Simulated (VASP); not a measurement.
# TiSi12N16 (a cell with a defect) in VASP: settings compared

The runs below take TiSi12N16 (a cell with a defect) through single point, with PBEsol, LDA.

All numbers are computed with VASP 6.6.1; they aren't measurements. Logs are shortened: lines on timing, memory, paths and dates and some standing lists are left out, and cuts for length are marked.

## (1) The cell of the first run

The cell holds a defect, 29 atoms: a = 7.663 Å, b = 7.663 Å, c = 5.852 Å, α = 90.00°, β = 90.00°, γ = 120.00°.

## (2) Single point, PBEsol

INCAR reads:

```
PREC = Accurate
ENCUT = 520
EDIFF = 1E-6
ISMEAR = -1
SIGMA = 0.01
LREAL = F
LASPH = T
NELM = 120
ALGO = Normal
ISIF = 2
LWAVE = F
LCHARG = T
GGA = PS
LELF = T
LVHAR = T
NBANDS = 90
GGA_COMPAT = F
```

KPOINTS reads:

```
Automatic mesh
0
Gamma
  1 1 1
  0.25 0.25 0.25
```

POSCAR reads:

```
TiSi12N16
1.0
    7.6633883300      0.0000000000      0.0000000000
   -3.8316941700      6.6366889800      0.0000000000
    0.0000000000      0.0000000000      5.8522780000
Si N Ti
12 16 1
Direct
    0.2321389700      0.8224569000      0.3768739300
    0.4021833300      0.2296253100      0.1291755500
    0.8273796500      0.5960856100      0.1274008500
    0.1748218500      0.4076681600      0.3774673900
    0.5906100400      0.7666664800      0.3743788800
    0.7676510500      0.1708015700      0.1275686100
    0.2299889800      0.8259887900      0.8710503800
    0.4068889100      0.2300223700      0.6243101600
    0.8227119700      0.5889283500      0.6211557400
    0.1705429000      0.4010927100      0.8713098800
    0.5958485800      0.7672351200      0.8694885400
    0.7654530200      0.1742744400      0.6218015200
    0.3325491700      0.6650677300      0.3723862200
    0.6649543600      0.3316421900      0.1269915500
    0.9705282100      0.6627147500      0.3775077100
    0.2867098600      0.9652800700      0.1268386700
    0.6748204800      0.7074041400      0.1245742900
    0.3313797800      0.3028803000      0.3806635000
    0.0323652300      0.3229791700      0.1266328100
    0.6913685100      0.0264328700      0.3769273500
    0.3328895900      0.6652928100      0.8716694500
    0.6649495200      0.3315646700      0.6262590500
    0.9652890500      0.6735429600      0.8718627400
    0.3063091800      0.9703051000      0.6216945800
    0.6660286100      0.6935663600      0.6178395000
    0.3225173200      0.2890832300      0.8742405100
    0.0271463900      0.3337437700      0.6213066600
    0.7108302900      0.0315149600      0.8718389600
   -0.0014607100     -0.0019333600     -0.0007949000
```

Potentials or basis: VASP PAW PBE potentials, release 64 (Si, N, Ti_sv).

Launch:

```bash
cat potpaw_PBE.64/Si/POTCAR potpaw_PBE.64/N/POTCAR potpaw_PBE.64/Ti_sv/POTCAR > POTCAR
mpirun -np 1 vasp_std > vasp.out
```

OUTCAR:

```text
PREC = Accurate
   ENCUT = 520
   EDIFF = 1E-6
   ISMEAR = -1
   LREAL = F
   LASPH = T
   NELM = 120
   ISIF = 2
   GGA = PS

 ion  position               nearest neighbor table
   1  0.232  0.822  0.377-  13 1.73  24 1.74  16 1.75  15 1.75   7 2.89   7 2.96   4 2.98   5 2.98
                             3 3.06   8 3.08   2 3.08   9 3.08
   2  0.402  0.230  0.129-  18 1.76  26 1.76  14 1.76  16 1.76  29 2.79   8 2.90   8 2.95   6 3.05
                             3 3.06   4 3.06   1 3.08  10 3.08   7 3.08
   3  0.827  0.596  0.127-  15 1.75  23 1.75  17 1.76  14 1.77  29 2.78   9 2.89   9 2.96   6 3.06
                             2 3.06   1 3.06   7 3.07   5 3.08  11 3.08
   4  0.175  0.408  0.377-  13 1.72  27 1.73  18 1.75  19 1.75  10 2.89  10 2.96   1 2.98   5 2.99
                             2 3.06  12 3.08   6 3.08   8 3.09
   5  0.591  0.767  0.374-  13 1.73  25 1.73  20 1.74  17 1.75  11 2.90  11 2.96   1 2.98   4 2.99
                             6 3.05   3 3.08  12 3.08   9 3.09
   6  0.768  0.171  0.128-  20 1.75  28 1.76  14 1.76  19 1.76  29 2.79  12 2.89  12 2.96   2 3.05
                             5 3.05   3 3.06  10 3.07   4 3.08  11 3.08
   7  0.230  0.826  0.871-  24 1.75  16 1.76  21 1.76  23 1.76  29 2.79   1 2.89   1 2.96   8 3.05
                            11 3.05  10 3.05   3 3.07   2 3.08   9 3.08
   8  0.407  0.230  0.624-  22 1.73  18 1.73  24 1.74  26 1.75   2 2.90   2 2.95  12 2.98   9 2.99
                             7 3.05   1 3.08  10 3.08   4 3.09
   9  0.823  0.589  0.621-  22 1.72  15 1.73  25 1.75  23 1.75   3 2.89   3 2.96  12 2.98   8 2.99
[... 8 lines left out ...]
  14  0.665  0.332  0.127-   2 1.76   6 1.76   3 1.77
  15  0.971  0.663  0.378-   9 1.73   3 1.75   1 1.75
  16  0.287  0.965  0.127-   1 1.75   2 1.76   7 1.76
  17  0.675  0.707  0.125-   5 1.75  11 1.76   3 1.76
  18  0.331  0.303  0.381-   8 1.73   4 1.75   2 1.76
[... 8 lines left out ...]
  27  0.027  0.334  0.621-   4 1.73  10 1.75  12 1.75
  28  0.711  0.032  0.872-  12 1.75  11 1.76   6 1.76
  29  0.999  0.998  0.999-   3 2.78  10 2.79  11 2.79   7 2.79   6 2.79   2 2.79

  LATTYP: Found a hexagonal cell.
 ALAT       =     7.6633883300
 C/A-ratio  =     0.7636671597

  Lattice vectors:

 A1 = (   7.6633883300,   0.0000000000,   0.0000000000)
 A2 = (  -3.8316941700,   6.6366889800,   0.0000000000)
 A3 = (   0.0000000000,   0.0000000000,   5.8522780000)

Analysis of symmetry for initial positions (statically):
=====================================================================
 Subroutine PRICEL returns:
 Original cell was already a primitive cell.

 Routine SETGRP: Setting up the symmetry group for a
 hexagonal supercell.

 Subroutine GETGRP returns: Found  1 space group operations
 (whereof  1 operations were pure point group operations)
 out of a pool of 24 trial point group operations.

The static configuration has the point symmetry C_1 .

Analysis of symmetry for dynamics (positions and initial velocities):
=====================================================================
 Subroutine PRICEL returns:
 Original cell was already a primitive cell.

 Routine SETGRP: Setting up the symmetry group for a
 hexagonal supercell.

 Subroutine GETGRP returns: Found  1 space group operations
 (whereof  1 operations were pure point group operations)
 out of a pool of 24 trial point group operations.

The dynamic configuration has the point symmetry C_1 .

 Subroutine INISYM returns: Found  1 space group operations
 (whereof  1 operations are pure point group operations),
 and found     1 'primitive' translations

----------------------------------------------------------------------------------------

                                     Primitive cell

  volume of cell :     297.6441

  direct lattice vectors                    reciprocal lattice vectors
     7.663388330  0.000000000  0.000000000     0.130490582  0.075338772  0.000000000
    -3.831694170  6.636688980  0.000000000     0.000000000  0.150677545  0.000000000
     0.000000000  0.000000000  5.852278000     0.000000000  0.000000000  0.170873632

  length of vectors
     7.663388330  7.663388339  5.852278000     0.150677545  0.150677545  0.170873632

  position of ions in fractional coordinates (direct lattice)
     0.232138970  0.822456900  0.376873930
     0.402183330  0.229625310  0.129175550
     0.827379650  0.596085610  0.127400850
     0.174821850  0.407668160  0.377467390
     0.590610040  0.766666480  0.374378880
     0.767651050  0.170801570  0.127568610
[... 21 lines left out ...]
     0.710830290  0.031514960  0.871838960
     0.998539290  0.998066640  0.999205100

  ion indices of the primitive-cell ions
   primitive index   ion index
                 1           1
                 2           2
                 3           3
                 4           4
                 5           5
                 6           6
[... 21 lines left out ...]
                28          28
                29          29

----------------------------------------------------------------------------------------

 KPOINTS: Automatic mesh

Automatic generation of k-mesh.
 Grid dimensions read from file:
 generate k-points for:    1    1    1

 Generating k-lattice:

  Cartesian coordinates                     Fractional coordinates (reciprocal lattice)
     0.130490582  0.075338772  0.000000000     1.000000000  0.000000000  0.000000000
     0.000000000  0.150677545  0.000000000     0.000000000  1.000000000  0.000000000
     0.000000000  0.000000000  0.170873632     0.000000000  0.000000000  1.000000000

  Length of vectors
     0.150677545  0.150677545  0.170873632

  Shift w.r.t. Gamma in fractional coordinates (k-lattice)
     0.250000000  0.250000000  0.250000000

 Subroutine IBZKPT returns following result:
 ===========================================

 Found      6 irreducible k-points:

 Following reciprocal coordinates:
            Coordinates               Weight
  0.250000  0.250000  0.250000      2.000000
 -0.250000  0.500000  0.250000      2.000000
  0.500000  0.250000  0.250000      2.000000
 -0.250000 -0.250000  0.250000      2.000000
  0.250000  0.500000  0.250000      2.000000
  0.500000 -0.250000  0.250000      2.000000
   k-points           NKPTS =      6   k-points in BZ     NKDIM =      6   number of bands    NBANDS=     90
   number of dos      NEDOS =    301   number of ions     NIONS =     29
   total plane-waves  NPLWV = 172800
   dimension x,y,z NGX =    60 NGY =   60 NGZ =   48
   dimension x,y,z NGXF=   120 NGYF=  120 NGZF=   96
   ions per type =              12  16   1
   NGX,Y,Z   is equivalent  to a cutoff of  13.02, 13.02, 13.64 a.u.
   NGXF,Y,Z  is equivalent  to a cutoff of  26.03, 26.03, 27.27 a.u.
 SYSTEM =  unknown system
   PREC   = accura    normal or accurate (medium, high low for compatibility)
   ISTART =      0    job   : 0-new  1-cont  2-samecut
   ICHARG =      2    charge: 1-file 2-atom 10-const
   ISPIN  =      1    spin polarized calculation?
   LNONCOLLINEAR =      F non collinear calculations
   LSORBIT =      F    spin-orbit coupling
   LASPH  =      T    aspherical Exc in radial PAW
   ENCUT  =  520.0 eV  38.22 Ry    6.18 a.u.  14.25 14.25 10.88*2*pi/ulx,y,z
   NELM   =    120;   NELMIN=  2; NELMDL= -5     # of ELM steps
   EDIFF  = 0.1E-05   stopping-criterion for ELM
   LREAL  =      F    real-space projection
   EDIFFG = 0.1E-04   stopping-criterion for IOM
   NSW    =      0    number of steps for IOM
   IBRION =     -1    ionic relax: 0-MD 1-quasi-New 2-CG
   NFREE  =      0    steps in history (QN), initial steepest desc. (CG)
   ISIF   =      2    stress and relaxation
   ISYM   =      2    0-nonsym 1-usesym 2-fastsym
   POTIM  = 0.5000    time-step for ionic-motion
   TEBEG  =    0.0;   TEEND  =   0.0 temperature during run
   PSTRESS=    0.0 pullay stress
   NELECT =     140.0000    total number of electrons
   NUPDOWN=      -1.0000    fix difference up-down
   EMIN   =  10.00;   EMAX   =-10.00  energy-range for DOS
   EFERMI =   0.00;   METHOD = LEGACY
   ISMEAR =    -1;   SIGMA  =   0.01  broadening in eV -4-tet -1-fermi 0-gaus
   EFERMI_NEDOS =   21; number of points for ismear=-14 and -15
   IALGO  =     38    algorithm
   IMIX   =      4    mixing-type and parameters
     AMIX     =   0.40;   BMIX     =  1.00
     AMIX_MAG =   1.60;   BMIX_MAG =  1.00
  volume/ion in A,a.u.               =      10.26        69.26
  Fermi-wavevector in a.u.,A,eV,Ry     =   1.273166  2.405935 22.054393  1.620952
  Thomas-Fermi vector in A             =   2.406005
   LORBIT       =      0    0 simple, 1 ext, 2 COOP (PROOUT), +10 PAW based schemes
   GGA     = PS    functional components
   LHFCALC =     F    Hartree Fock is set to
   AEXX    =    0.0000 exact exchange contribution
   IVDW    =     0    specifies the selected vdW correction
   LEPSILON=     F    determine dielectric tensor
   LRPA    =     F    only Hartree local field effects (RPA)
 non-spin polarized calculation
  energy-cutoff  :      520.00
  volume of cell :      297.64
 maximum number of plane-waves:      8005
 NGX is ok and might be reduce to    60
   NGX = 29   NGY = 29   NGZ = 21

 number of electron     139.9999995 magnetization

 Free energy of the ion-electron system (eV)
  ---------------------------------------------------
  ext. energy  EPLUGINS =         0.00000000
  ---------------------------------------------------
  free energy    TOTEN  =      -244.60758006 eV

  energy without entropy =     -244.60757969  energy(sigma->0) =     -244.60757988

 E-fermi :  10.7908     XC(G=0): -11.3221

 val. band max:       10.6594216073   @ k =  -0.2500   0.5000   0.2500
 cond. band min:      10.9245365615   @ k =   0.2500   0.5000   0.2500
 fundamental gap:      0.2651149542
 Fermi energy:        10.7908141751

 k-point     1 :       0.2500    0.2500    0.2500
  band No.  band energies     occupation
      1     -45.6157      2.00000
      2     -22.2585      2.00000
      3     -22.0749      2.00000
      4     -22.0585      2.00000
      5     -10.4138      2.00000
      6      -9.9482      2.00000
[... 499 lines left out ...]
     81      13.0320      0.00000
     82      13.0598      0.00000
 [bands above 82 left out]

------------------------ aborting loop because EDIFF is reached ----------------------------------------

  FORCE on cell =-STRESS in cart. coord.  units (eV):
  Direction    XX          YY          ZZ          XY          YZ          ZX
  --------------------------------------------------------------------------------------
  -------------------------------------------------------------------------------------
  Total       -6.2969749     -6.0856449      8.3232765     -0.1367753     -0.8187691     -0.0489753
  in kB      -33.8957539    -32.7581933     44.8030581     -0.7362428     -4.4073221     -0.2636274
  external PRESSURE =      -7.2836297 kB  Pullay stress =       0.0000000 kB

 VOLUME and BASIS-vectors are now :
 -----------------------------------------------------------------------------
  energy-cutoff  :      520.00
  volume of cell :      297.64
      direct lattice vectors                 reciprocal lattice vectors
     7.663388330  0.000000000  0.000000000     0.130490582  0.075338772  0.000000000
    -3.831694170  6.636688980  0.000000000     0.000000000  0.150677545  0.000000000
     0.000000000  0.000000000  5.852278000     0.000000000  0.000000000  0.170873632

 POSITION                                       TOTAL-FORCE (eV/Angst)
 -----------------------------------------------------------------------------------
     -1.37243      5.45839      2.20557        -0.080668     -0.060256     -0.009774
      2.20223      1.52395      0.75597        -0.122564      0.011446      0.078629
      4.05651      3.95603      0.74559        -0.030011     -0.108959     -0.063551
     -0.22233      2.70557      2.20904         0.052565     -0.054956     -0.069322
      1.58844      5.08813      2.19097         0.025342     -0.169814      0.048241
      5.22835      1.13356      0.74657         0.098216      0.045515     -0.115431
[... 21 lines left out ...]
      5.32661      0.20915      5.10224        -0.018733      0.009156      0.043541
      3.82791      6.62386      5.84763         0.003282      0.005171      0.007938
 -----------------------------------------------------------------------------------
    total drift:                               -0.000225     -0.000839      0.000002

  FREE ENERGIE OF THE ION-ELECTRON SYSTEM (eV)
  ---------------------------------------------------
  free  energy   TOTEN  =      -244.6075800619 eV

  energy  without entropy=     -244.6075796908  energy(sigma->0) =     -244.60757988
```

Wall time 5 min (1 thread of Intel Xeon (Emerald Rapids), shared host); peak memory 0.48 GiB.

Results:

```
Free energy            : -244.6076 eV
Pressure               : -0.7 GPa
Largest force          : 0.249 eV/Å
Band gap on the k mesh : 0.27 eV
```

Forces on the atoms (eV/Å):
```
Si  -0.081 -0.060 -0.010
Si  -0.123  0.011  0.079
Si  -0.030 -0.109 -0.064
Si   0.053 -0.055 -0.069
Si   0.025 -0.170  0.048
Si   0.098  0.046 -0.115
Si  -0.097 -0.047  0.114
Si  -0.027  0.166 -0.050
Si  -0.049  0.056  0.069
Si   0.031  0.093  0.063
Si   0.104 -0.017 -0.082
Si   0.084  0.057  0.010
N   -0.013  0.083  0.025
N    0.081  0.053 -0.044
N    0.069  0.081  0.120
N    0.022 -0.011 -0.046
N    0.077  0.086  0.048
N    0.087 -0.012 -0.096
N   -0.069 -0.194  0.046
N    0.009  0.198  0.151
N   -0.076 -0.047  0.044
N    0.012 -0.081 -0.025
N    0.064  0.197 -0.044
N   -0.011 -0.198 -0.149
N   -0.085  0.016  0.100
N   -0.072 -0.081 -0.052
N   -0.072 -0.075 -0.123
N   -0.019  0.009  0.044
Ti   0.003  0.005  0.008
```

Stress tensor (GPa, compression positive):
```
-3.39 -0.07 -0.03
-0.07 -3.28 -0.44
-0.03 -0.44  4.48
```

Levels at points of the mesh, in eV from the valence-band top:
```
           k point  band 68  band 69  band 70  band 71  band 72  band 73
(0.25, 0.25, 0.25)    -4.05    -0.21    -0.06     0.27     1.17     1.46
```

Caveat: the PAW data sets were made with another functional, which shifts forces and pressure a little.

## (3) Single point, PBEsol

INCAR reads:

```
SYSTEM = TiSi12N16
ALGO = Normal
EDIFF = 1E-6
ENCUT = 520
GGA = PS
GGA_COMPAT = .FALSE.
ISIF = 2
ISMEAR = -1
LASPH = .TRUE.
LCHARG = .TRUE.
LELF = .TRUE.
LREAL = .FALSE.
LVHAR = .TRUE.
LWAVE = .FALSE.
NBANDS = 90
NELM = 120
PREC = Accurate
SIGMA = 0.01
```

KPOINTS is that of step 2.

POSCAR reads:

```
TiSi12N16
1.0
    7.6633883300      0.0000000000      0.0000000000
   -3.8316941700      6.6366889800      0.0000000000
    0.0000000000      0.0000000000      5.8522780000
Si N Ti
12 16 1
Direct
    0.2297091600      0.8214449600      0.3750469800
    0.4072071400      0.2295008500      0.1288119000
    0.8206682000      0.5897461900      0.1285376500
    0.1770855700      0.4073931000      0.3760210000
    0.5904740600      0.7675580100      0.3757679600
    0.7679733800      0.1757161100      0.1295465100
    0.2297751400      0.8263745100      0.8792393800
    0.4015941100      0.2288984000      0.6240475800
    0.8260173700      0.5952355500      0.6238760800
    0.1716352700      0.4017524400      0.8806742100
    0.5964291000      0.7682632000      0.8805839000
    0.7680851900      0.1704626100      0.6253130800
    0.3325685300      0.6661347000      0.3784035000
    0.6651249700      0.3310291400      0.1261714300
    0.9679555100      0.6629689300      0.3721747600
    0.3014224400      0.9684795100      0.1311068000
    0.6621543600      0.6915885900      0.1321524800
    0.3353819600      0.3052541500      0.3725533100
    0.0297414600      0.3342374500      0.1324289000
    0.6961208000      0.0285637100      0.3733335600
    0.3325182200      0.6656297900      0.8765340400
    0.6653199100      0.3313784000      0.6280123600
    0.9650089800      0.6752102900      0.8794118700
    0.2899858000      0.9656919400      0.6239777100
    0.6752703800      0.7080512400      0.6250180200
    0.3223719400      0.2889140800      0.8794690000
    0.0327625100      0.3220686800      0.6251041500
    0.7075424900      0.0314145200      0.8807385100
   -0.0013644200     -0.0014131800     -0.2477457500
```

Potentials or basis: VASP PAW PBE potentials, release 64 (Si, N, Ti_sv).

Launch:

```bash
cat potpaw_PBE.64/Si/POTCAR potpaw_PBE.64/N/POTCAR potpaw_PBE.64/Ti_sv/POTCAR > POTCAR
mpirun -np 1 vasp_std > vasp.out
```

Wall time 5.3 min (1 thread of Intel Xeon 8481C, shared host); peak memory 0.48 GiB.

It converged, with:

```
Free energy            : -244.6065 eV
Pressure               : -0.6 GPa
Largest force          : 0.248 eV/Å
Band gap on the k mesh : 0.29 eV
```

Forces on the atoms (eV/Å):
```
Si  -0.053 -0.138 -0.045
Si   0.015  0.073  0.018
Si   0.056 -0.108  0.028
Si  -0.057  0.111 -0.026
Si  -0.020 -0.073 -0.022
Si   0.051  0.137  0.045
Si  -0.050 -0.098  0.062
Si   0.043  0.144 -0.031
Si   0.049 -0.076 -0.012
Si  -0.044  0.080  0.010
Si  -0.056 -0.149  0.034
Si   0.037  0.107 -0.062
N   -0.029 -0.055  0.003
N    0.031  0.051 -0.003
N    0.191  0.111  0.113
N    0.094  0.079 -0.054
N    0.027  0.033 -0.096
N   -0.027 -0.028  0.091
N   -0.189 -0.113 -0.114
N   -0.091 -0.081  0.056
N   -0.005 -0.003  0.051
N    0.013  0.001 -0.050
N    0.020  0.132 -0.102
N   -0.148 -0.092  0.101
N   -0.002  0.140  0.066
N    0.002 -0.139 -0.063
N   -0.019 -0.137  0.103
N    0.152  0.090 -0.104
Ti   0.006  0.000  0.003
```

Stress tensor (GPa, compression positive):
```
-3.44 -0.20  0.01
-0.20 -3.21  0.03
 0.01  0.03  4.88
```

Levels at points of the mesh, in eV from the valence-band top:
```csv
k point,band 67,band 68,band 69,band 70,band 71,band 72,band 73,band 74
"(0.25, 0.25, 0.25)",-4.16,-4.00,-0.07,-0.01,0.42,1.21,1.46,1.51
```

Caveat: the PAW data sets were made with another functional, which shifts forces and pressure a little.

[end of part 1 of 2]
